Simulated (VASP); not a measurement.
# Si2Ge3 (P-6m2) in VASP: a series of runs, part 2 of 2

VASP 6.6.1. Earlier steps stand in the parts before.

## (3) Single point, PBE

This run uses another cell than the first one, of 17.65 Å³/atom.

Input file INCAR:

```
ALGO = Normal ; EDIFF = 1E-6
ENCUT = 520 ; GGA = PE
ISIF = 2 ; ISMEAR = 0
LASPH = T ; LCHARG = F
LREAL = F ; LWAVE = F
NBANDS = 61 ; NELM = 100
PREC = Accurate ; SIGMA = 0.1
```

Input file KPOINTS:

```
k-points
0
Gamma
  6 6 1
```

Input file POSCAR:

```
Si2Ge3
1.0
    2.9547929800      0.0000000000      0.0000000000
   -1.4773964900      2.5589257900      0.0000000000
    0.0000000000      0.0000000000     23.3419023900
Si Ge
4 6
Direct
    0.3333333300      0.6666666700      0.5000000000
    0.6666666700      0.3333333300      0.0000000000
    0.6666666700      0.3333333300      0.4000000000
    0.6666666700      0.3333333300      0.6000000000
    0.3333333300      0.6666666700      0.9000000000
    0.3333333300      0.6666666700      0.1000000000
    0.3333333300      0.6666666700      0.3000000000
    0.3333333300      0.6666666700      0.7000000000
    0.6666666700      0.3333333300      0.2000000000
    0.6666666700      0.3333333300      0.8000000000
```

Potentials or basis: VASP PAW PBE potentials, release 64 (Si, Ge_d).

Launch:

```
cat potpaw_PBE.64/Si/POTCAR potpaw_PBE.64/Ge_d/POTCAR > POTCAR
mpirun -np 1 vasp_std > vasp.out
```

OUTCAR:

```text
EDIFF = 1E-6
   ENCUT = 520
   GGA = PE
   ISIF = 2
   ISMEAR = 0
   LASPH = T
   LREAL = F
   NELM = 100
   PREC = Accurate

 ion  position               nearest neighbor table
   1  0.333  0.667  0.500-   3 2.89   4 2.89   3 2.89   4 2.89   3 2.89   4 2.89
   2  0.667  0.333  0.000-   5 2.89   6 2.89   5 2.89   6 2.89   5 2.89   6 2.89
   3  0.667  0.333  0.400-   1 2.89   7 2.89   1 2.89   7 2.89   1 2.89   7 2.89
   4  0.667  0.333  0.600-   1 2.89   8 2.89   1 2.89   8 2.89   1 2.89   8 2.89
   5  0.333  0.667  0.900-   2 2.89  10 2.89   2 2.89  10 2.89   2 2.89  10 2.89
   6  0.333  0.667  0.100-   2 2.89   9 2.89   2 2.89   9 2.89   2 2.89   9 2.89
   7  0.333  0.667  0.300-   9 2.89   3 2.89   9 2.89   3 2.89   9 2.89   3 2.89
   8  0.333  0.667  0.700-  10 2.89   4 2.89  10 2.89   4 2.89  10 2.89   4 2.89
   9  0.667  0.333  0.200-   7 2.89   6 2.89   7 2.89   6 2.89   7 2.89   6 2.89
  10  0.667  0.333  0.800-   8 2.89   5 2.89   8 2.89   5 2.89   8 2.89   5 2.89

  LATTYP: Found a hexagonal cell.
 ALAT       =     2.9547929800
 C/A-ratio  =     7.8996743758

  Lattice vectors:

 A1 = (   2.9547929800,   0.0000000000,   0.0000000000)
[... 188 lines left out ...]
      4     -17.1737      2.00000
      5     -17.1737      2.00000
      6     -17.1737      2.00000
[... 437 lines left out ...]
     60       8.2899      0.00000
     61       8.3517      0.00000

------------------------ aborting loop because EDIFF is reached ----------------------------------------

  FORCE on cell =-STRESS in cart. coord.  units (eV):
  Direction    XX          YY          ZZ          XY          YZ          ZX
  --------------------------------------------------------------------------------------
  -------------------------------------------------------------------------------------
  Total       -7.2544709     -7.2544709    -15.8392931      0.0000000      0.0000000     -0.0000000
  in kB      -65.8559966    -65.8559969   -143.7889057      0.0000000      0.0000000     -0.0000000
  external PRESSURE =     -91.8336330 kB  Pullay stress =       0.0000000 kB

 VOLUME and BASIS-vectors are now :
 -----------------------------------------------------------------------------
  energy-cutoff  :      520.00
  volume of cell :      176.49
      direct lattice vectors                 reciprocal lattice vectors
     2.954792980  0.000000000  0.000000000     0.338433185  0.195394490  0.000000000
    -1.477396490  2.558925790  0.000000000     0.000000000  0.390788980  0.000000000
     0.000000000  0.000000000 23.341902390     0.000000000  0.000000000  0.042841410

 POSITION                                       TOTAL-FORCE (eV/Angst)
 -----------------------------------------------------------------------------------
     -0.00000      1.70595     11.67095        -0.000000     -0.000000      0.000000
      1.47740      0.85298      0.00000        -0.000000     -0.000000      0.000000
      1.47740      0.85298      9.33676         0.000000     -0.000000      0.447422
      1.47740      0.85298     14.00514         0.000000     -0.000000     -0.447422
     -0.00000      1.70595     21.00771         0.000000      0.000000      0.452131
     -0.00000      1.70595      2.33419         0.000000     -0.000000     -0.452131
     -0.00000      1.70595      7.00257        -0.000000      0.000000      0.453445
     -0.00000      1.70595     16.33933         0.000000      0.000000     -0.453445
      1.47740      0.85298      4.66838        -0.000000     -0.000000      0.007121
      1.47740      0.85298     18.67352         0.000000     -0.000000     -0.007121
 -----------------------------------------------------------------------------------
    total drift:                                0.000014     -0.000008      0.000000

  FREE ENERGIE OF THE ION-ELECTRON SYSTEM (eV)
  ---------------------------------------------------
  free  energy   TOTEN  =       -43.6590717248 eV

  energy  without entropy=      -43.6126633132  energy(sigma->0) =      -43.63586752
```

Wall time 2.5 min (1 thread of Intel Xeon 6975P-C (Granite Rapids), shared host); peak memory 0.32 GiB.

Results:

```
Free energy            : -43.6591 eV
Pressure               : -9.2 GPa
Largest force          : 0.453 eV/Å
Band gap on the k mesh : zero (bands 50 and 51 overlap by 8.62 eV)
```

Forces on the atoms (eV/Å):
```
Si   0.000  0.000  0.000
Si   0.000  0.000  0.000
Si   0.000  0.000  0.447
Si   0.000  0.000 -0.447
Ge   0.000  0.000  0.452
Ge   0.000  0.000 -0.452
Ge   0.000  0.000  0.453
Ge   0.000  0.000 -0.453
Ge   0.000  0.000  0.007
Ge   0.000  0.000 -0.007
```

Stress tensor (GPa, compression positive):
```
 -6.59   0.00   0.00
  0.00  -6.59   0.00
  0.00   0.00 -14.38
```

Caveat: the k points lie up to 0.41 Å⁻¹ apart, too coarse for converged energies and pressures of a metal.

## (4) Relaxation of cell and atoms, PBE

This run uses another cell than the first one, of 17.65 Å³/atom.

Input file INCAR:

```
ALGO     = Normal         # electronic algorithm
EDIFF    = 1E-6           # SCF threshold, eV
EDIFFG   = -0.04          # ionic threshold
ENCUT    = 600            # plane-wave cutoff, eV
GGA      = PE             # functional
IBRION   = 2              # ionic algorithm
ISIF     = 3              # what is computed and relaxed
ISMEAR   = 0              # smearing method
LASPH    = T              # aspherical terms in the spheres
LCHARG   = F              # write CHGCAR
LREAL    = F              # projectors in reciprocal space
LWAVE    = F              # write WAVECAR
NELM     = 100            # most SCF steps
NSW      = 90             # ionic steps
PREC     = Accurate       # precision mode
SIGMA    = 0.1            # smearing width, eV
```

KPOINTS is that of step 3.

POSCAR is that of step 3.

Potentials or basis: VASP PAW PBE potentials, release 64 (Si, Ge_d).

Launch:

```
cat potpaw_PBE.64/Si/POTCAR potpaw_PBE.64/Ge_d/POTCAR > POTCAR
mpirun -np 1 vasp_std > vasp.out
```

OUTCAR:

```text
EDIFF = 1E-6
   EDIFFG = -0.04
   ENCUT = 600
   GGA = PE
   IBRION = 2
   ISIF = 3
   ISMEAR = 0
   LASPH = T
   LREAL = F
   NELM = 100
   NSW = 90
   PREC = Accurate

 ion  position               nearest neighbor table
   1  0.333  0.667  0.500-   3 2.89   4 2.89   3 2.89   4 2.89   3 2.89   4 2.89
   2  0.667  0.333  0.000-   5 2.89   6 2.89   5 2.89   6 2.89   5 2.89   6 2.89
   3  0.667  0.333  0.400-   1 2.89   7 2.89   1 2.89   7 2.89   1 2.89   7 2.89
   4  0.667  0.333  0.600-   1 2.89   8 2.89   1 2.89   8 2.89   1 2.89   8 2.89
   5  0.333  0.667  0.900-   2 2.89  10 2.89   2 2.89  10 2.89   2 2.89  10 2.89
   6  0.333  0.667  0.100-   2 2.89   9 2.89   2 2.89   9 2.89   2 2.89   9 2.89
   7  0.333  0.667  0.300-   9 2.89   3 2.89   9 2.89   3 2.89   9 2.89   3 2.89
   8  0.333  0.667  0.700-  10 2.89   4 2.89  10 2.89   4 2.89  10 2.89   4 2.89
   9  0.667  0.333  0.200-   7 2.89   6 2.89   7 2.89   6 2.89   7 2.89   6 2.89
  10  0.667  0.333  0.800-   8 2.89   5 2.89   8 2.89   5 2.89   8 2.89   5 2.89

  LATTYP: Found a hexagonal cell.
 ALAT       =     2.9547929800
 C/A-ratio  =     7.8996743758

  Lattice vectors:

 A1 = (   2.9547929800,   0.0000000000,   0.0000000000)
 A2 = (  -1.4773964900,   2.5589257900,   0.0000000000)
 A3 = (   0.0000000000,   0.0000000000,  23.3419023900)

Analysis of symmetry for initial positions (statically):
=====================================================================
 Subroutine PRICEL returns:
[... 179 lines left out ...]
  --------------------------------------------------------------------------------------
  -------------------------------------------------------------------------------------
  Total        0.9290672      0.9290672     -7.6076548      0.0000000      0.0000000     -0.0000000
  in kB        8.4340609      8.4340609    -69.0621957      0.0000000      0.0000000     -0.0000000
  external PRESSURE =     -17.3980246 kB  Pullay stress =       0.0000000 kB
[... 113 lines left out ...]
  FREE ENERGIE OF THE ION-ELECTRON SYSTEM (eV)
  ---------------------------------------------------
  free  energy   TOTEN  =       -43.8622709562 eV

  energy  without entropy=      -43.8241509585  energy(sigma->0) =      -43.84321096

[... ionic steps 4 to 23 ...]

--------------------------------------- Ionic step       24  -------------------------------------------

 number of electron      99.9999937 magnetization

------------------------ aborting loop because EDIFF is reached ----------------------------------------
[... 83 lines left out ...]
--------------------------------------- Ionic step       26  -------------------------------------------

 number of electron      99.9999940 magnetization

 Free energy of the ion-electron system (eV)
  ---------------------------------------------------
  ext. energy  EPLUGINS =         0.00000000
  ---------------------------------------------------
  free energy    TOTEN  =       -44.40182697 eV

  energy without entropy =      -44.39034005  energy(sigma->0) =      -44.39608351

 E-fermi :   7.3722     XC(G=0): -11.0797

 val. band max:        7.3665235685   @ k =   0.1667   0.1667   0.0000
 cond. band min:       7.5906567489   @ k =   0.1667  -0.0000   0.0000
 fundamental gap:      0.2241331804
 Fermi energy:         7.3721699049

 k-point     1 :       0.0000    0.0000    0.0000
  band No.  band energies     occupation
      1     -17.3115      2.00000
      2     -17.3115      2.00000
      3     -17.3115      2.00000
      4     -17.3115      2.00000
      5     -17.2998      2.00000
      6     -17.2998      2.00000
[... 467 lines left out ...]
  FREE ENERGIE OF THE ION-ELECTRON SYSTEM (eV)
  ---------------------------------------------------
  free  energy   TOTEN  =       -44.4018269744 eV

  energy  without entropy=      -44.3903400489  energy(sigma->0) =      -44.39608351

 reached required accuracy - stopping structural energy minimisation
```

CONTCAR:

```text
Si2Ge3
   1.00000000000000
     3.1144001041394467   -0.0000000000000001   -0.0000000000000000
    -1.5572000520697233    2.6971496151794141    0.0000000000000000
    -0.0000000000000000    0.0000000000000000   21.1932917303066226
  Si              Ge
     4     6
Direct
     0.3333333300000021    0.6666666699999979    0.5000000000000000
     0.6666666699999979    0.3333333300000021    0.0000000000000000
     0.6666666699999979    0.3333333300000021    0.4094105404392347
     0.6666666699999979    0.3333333300000021    0.5905894595607655
     0.3333333300000021    0.6666666699999979    0.9025621193409068
     0.3333333300000021    0.6666666699999979    0.0974378806590928
     0.3333333300000021    0.6666666699999979    0.3117686947311304
     0.3333333300000021    0.6666666699999979    0.6882313052688696
     0.6666666699999979    0.3333333300000021    0.2048576621840994
     0.6666666699999979    0.3333333300000021    0.7951423378159003

  0.00000000E+00  0.00000000E+00  0.00000000E+00
  0.00000000E+00  0.00000000E+00  0.00000000E+00
  0.00000000E+00  0.00000000E+00  0.00000000E+00
  0.00000000E+00  0.00000000E+00  0.00000000E+00
  0.00000000E+00  0.00000000E+00  0.00000000E+00
  0.00000000E+00  0.00000000E+00  0.00000000E+00
  0.00000000E+00  0.00000000E+00  0.00000000E+00
  0.00000000E+00  0.00000000E+00  0.00000000E+00
  0.00000000E+00  0.00000000E+00  0.00000000E+00
  0.00000000E+00  0.00000000E+00  0.00000000E+00
```

It took 22 min on 1 thread of Intel Xeon 6975P-C (Granite Rapids), shared host; peak memory 0.36 GiB.

Results:

```yaml
Free_energy: -44.4018 eV
Relaxed_volume: 17.80 Å³/atom
Relaxed_cell: a = 3.114 Å, b = 3.114 Å, c = 21.193 Å, α = 90.00°, β = 90.00°, γ = 120.00°
Space_group_after_relaxing_to_0.1_Å: P-6m2 (No. 187)
Energy_gained_by_relaxing: 74.3 meV/atom
Ionic_steps: 26
Pressure_after_relaxing: -0.1 GPa
Largest_force_after_relaxing: 0.037 eV/Å
Band_gap_on_the_k_mesh: zero (bands 50 and 51 overlap by 6.83 eV)
```

Forces in eV/Å, atoms in the order of the input:
```
Si   0.000  0.000  0.000
Si   0.000  0.000  0.000
Si   0.000  0.000  0.037
Si   0.000  0.000 -0.037
Ge   0.000  0.000  0.036
Ge   0.000  0.000 -0.036
Ge   0.000  0.000  0.026
Ge   0.000  0.000 -0.026
Ge   0.000  0.000  0.031
Ge   0.000  0.000 -0.031
```

The path:
```csv
step,energy change (eV),largest force (eV/Å),pressure (GPa),volume (Å³)
1,0.0000,0.4526,-1.74,176.49
2,-0.2026,0.5159,0.88,171.54
3,-0.2033,0.5188,1.32,171.14
4,-0.2857,0.4623,0.66,173.25
5,-0.4295,0.2988,-1.50,179.66
6,-0.5205,0.3391,-0.30,177.11
7,-0.4876,0.7708,4.66,169.42
8,-0.6181,0.3281,1.18,173.84
9,-0.6188,0.4396,2.13,172.71
10,-0.6216,0.3823,1.64,173.27
11,-0.6301,0.5145,2.14,173.33
12,-0.6338,0.4692,1.88,173.31
13,-0.6590,0.4156,1.18,174.98
14,-0.6860,0.2867,-0.70,179.40
15,-0.6985,0.2590,-0.68,179.19
16,-0.7225,0.1963,-0.01,178.55
17,-0.7234,0.2064,0.26,178.30
18,-0.7236,0.2033,0.28,178.38
19,-0.7319,0.1714,-0.30,178.87
20,-0.7358,0.1241,-0.59,179.54
21,-0.7416,0.0646,-0.18,178.03
22,-0.7415,0.0748,0.09,177.63
23,-0.7416,0.0704,0.09,177.81
24,-0.7416,0.0674,0.03,177.92
25,-0.7427,0.0419,-0.64,178.01
26,-0.7429,0.0373,-0.15,178.02
```

Final structure:
```xyz
10
Lattice="3.1144 0.0000 0.0000 -1.5572 2.6971 0.0000 0.0000 0.0000 21.1933" Properties=species:S:1:pos:R:3 pbc="T T T"
Si    0.0000    1.7981   10.5966
Si    1.5572    0.8991    0.0000
Si    1.5572    0.8991    8.6768
Si    1.5572    0.8991   12.5165
Ge    0.0000    1.7981   19.1283
Ge    0.0000    1.7981    2.0650
Ge    0.0000    1.7981    6.6074
Ge    0.0000    1.7981   14.5859
Ge    1.5572    0.8991    4.3416
Ge    1.5572    0.8991   16.8517
```

Levels at points of the mesh, in eV from the Fermi level:
```
           k point  band 45  band 46  band 47  band 48  band 49  band 50  band 51  band 52  band 53  band 54
(0.00, 0.00, 0.00)     2.68     3.81     3.81     4.79     4.79     4.89     4.89     5.73     5.73     5.79
(0.50, 0.00, 0.00)    -3.77    -3.20    -2.30    -1.62    -0.81    -0.68     0.50     0.50     1.31     1.45
```

Caveat: the k points lie up to 0.39 Å⁻¹ apart in the final cell, too coarse for converged energies and pressures of a metal.

## (5) Single point, PBE

This run uses another cell than the first one, of 17.61 Å³/atom.

Input file INCAR:

```
PREC = Accurate
ENCUT = 520
EDIFF = 1E-6
ISMEAR = 0
SIGMA = 0.1
LREAL = False
LASPH = True
NELM = 100
ALGO = Normal
ISIF = 2
LWAVE = False
LCHARG = False
GGA = PE
NBANDS = 61
```

Input file KPOINTS:

```
regular mesh
0
Gamma
  12 12 2
```

Input file POSCAR:

```
Si2Ge3
1.0
    2.9695711560      0.0000000000      0.0000000000
   -1.4847855780      2.5717240595      0.0000000000
    0.0000000000      0.0000000000     23.0629711538
Si Ge
4 6
Direct
    0.3333333333      0.6666666667      0.5000000000
    0.6666666667      0.3333333333      0.0000000000
    0.6666666667      0.3333333333      0.4143790713
    0.6666666667      0.3333333333      0.5856209287
    0.3333333333      0.6666666667      0.9028514826
    0.3333333333      0.6666666667      0.0971485174
    0.3333333333      0.6666666667      0.3169387592
    0.3333333333      0.6666666667      0.6830612408
    0.6666666667      0.3333333333      0.2070091182
    0.6666666667      0.3333333333      0.7929908818
```

Launch:

```
cat potpaw_PBE.64/Si/POTCAR potpaw_PBE.64/Ge_d/POTCAR > POTCAR
mpirun -np 1 vasp_std > vasp.out
```

It took 4.7 min on 1 thread of Intel Xeon 6975P-C (Granite Rapids), shared host; peak memory 0.47 GiB.

Results (log left out):

* Free energy: -44.3828 eV
* Pressure: 0.0 GPa
* Largest force: 0.006 eV/Å
* Band gap on the k mesh: zero (bands 50 and 51 overlap by 8.99 eV)

Forces in eV/Å, atoms in the order of the input:
```
Si   0.000  0.000  0.000
Si   0.000  0.000  0.000
Si   0.000  0.000  0.006
Si   0.000  0.000 -0.006
Ge   0.000  0.000 -0.001
Ge   0.000  0.000  0.001
Ge   0.000  0.000 -0.002
Ge   0.000  0.000  0.002
Ge   0.000  0.000  0.001
Ge   0.000  0.000 -0.001
```

Levels at points of the mesh, in eV from the Fermi level:
```csv
k point,band 46,band 47,band 48,band 49,band 50,band 51,band 52,band 53,band 54,band 55
"(0.00, 0.00, 0.00)",4.15,4.20,5.21,5.21,6.46,6.46,6.49,6.49,7.27,7.27
"(0.50, 0.00, 0.00)",-3.40,-3.06,-2.23,-1.67,-0.99,-0.83,1.03,1.11,1.40,1.92
"(0.00, 0.00, 0.50)",2.29,5.21,5.21,5.77,6.44,6.44,6.51,6.51,6.62,7.25
"(0.50, 0.00, 0.50)",-3.55,-2.96,-2.26,-1.86,-1.11,-0.17,0.19,1.40,1.64,1.91
```

## (6) The runs side by side

| task | cell | k mesh | cutoff (eV) | gap on the mesh (eV) | pressure (GPa) | largest force (eV/Å) |
| --- | --- | --- | --- | --- | --- | --- |
| single point | a = 3.012, b = 3.012, c = 22.263 Å, angles 90.0, 90.0, 120.0°, 10 atoms, atomic positions A | 6 × 6 × 1 | 520 | none | 0.2 | 0.02 |
| single point | a = 2.955, b = 2.955, c = 23.342 Å, angles 90.0, 90.0, 120.0°, 10 atoms, atomic positions B | 6 × 6 × 1 | 520 | none | -9.2 | 0.45 |
| relaxation of cell and atoms | relaxed from a = 2.955, b = 2.955, c = 23.342 Å, angles 90.0, 90.0, 120.0°, 10 atoms, atomic positions B | 6 × 6 × 1 | 600 | none | -0.1 | 0.04 |
| single point | a = 2.970, b = 2.970, c = 23.063 Å, angles 90.0, 90.0, 120.0°, 10 atoms, atomic positions C | 12 × 12 × 2 | 520 | none | 0.0 | 0.01 |

Alike in all rows: level PBE; potentials or basis VASP PAW PBE potentials, release 64 (Si, Ge_d); no spin polarisation; smearing gaussian 0.1 eV.

Caveats: some runs use coarse meshes.

Total energies depend on the potentials used, so only differences within one code and one set of settings carry meaning.

The gap in the log of VASP goes by the Fermi energy; the results here count the filled bands.